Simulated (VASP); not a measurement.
Here is a VASP 6.6.1 calculation.

Contents of INCAR:

```
ALGO = Normal
DIPOL = 0.5 0.5 0.348
EDIFF = 1E-7
EDIFFG = -0.003
ENCUT = 450
GGA = PE
GGA_COMPAT = F
IBRION = 2
IDIPOL = 3
ISIF = 2
ISMEAR = 0
IVDW = 12
LASPH = T
LCHARG = F
LDIPOL = T
LREAL = F
LWAVE = F
NELM = 120
NELMDL = -8
NELMIN = 4
NSW = 40
PREC = Accurate
SIGMA = 0.05
```

Contents of KPOINTS:

```
k-points
0
Gamma
  6 6 1
```

File POSCAR:

```
CdTe
1.0
    4.6795477151      0.0000000000      0.0000000000
   -2.3397738575      4.0526071995      0.0000000000
    0.0000000000      0.0000000000     18.5598975705
Cd Te
2 2
Selective dynamics
Direct
    0.3333333333      0.6666666667      0.2878813524  F F T
    0.7777777778      0.5555555556      0.4083228065  F F T
    0.6666666667      0.3333333333      0.2424582346  F F F
    0.4444444444      0.8888888889      0.4537565193  F F T
```

Potentials or basis: VASP PAW PBE potentials, release 64 (Cd, Te).

Run with:

```sh
$ cat potpaw_PBE.64/Cd/POTCAR potpaw_PBE.64/Te/POTCAR > POTCAR
$ mpirun -np 1 vasp_std > vasp.out
```

Task: What does it give for the dispersion energy per atom?

Result: -0.255 eV.

Task: Predict the energy gained by relaxing.

Result: 4.0 meV/atom.

Task: What does it give for the band gap on the k mesh?

Result: 1.32 eV.

The path:
```tsv
step	energy change (eV)	largest force on free atoms (eV/Å)	pressure (GPa)
1	0.0000	0.1853	-0.32
2	-0.0032	0.1708	-0.34
3	-0.0108	0.1265	-0.38
4	-0.0151	0.0881	-0.45
5	-0.0155	0.0670	-0.43
6	-0.0161	0.0246	-0.41
7	-0.0162	0.0062	-0.41
8	-0.0162	0.0067	-0.41
9	-0.0162	0.0053	-0.40
10	-0.0162	0.0027	-0.40
```

Caveat: the cell differs from its parent crystal (layers slid over each other); spin-orbit coupling is left out, which moves the levels of the heavy elements.

Timing: the PBE+D3(BJ) relaxation behind this (4 atoms in its input) took 17 min of wall time on one MPI rank of Intel Xeon 8259CL. The host was shared, so the time is rough.
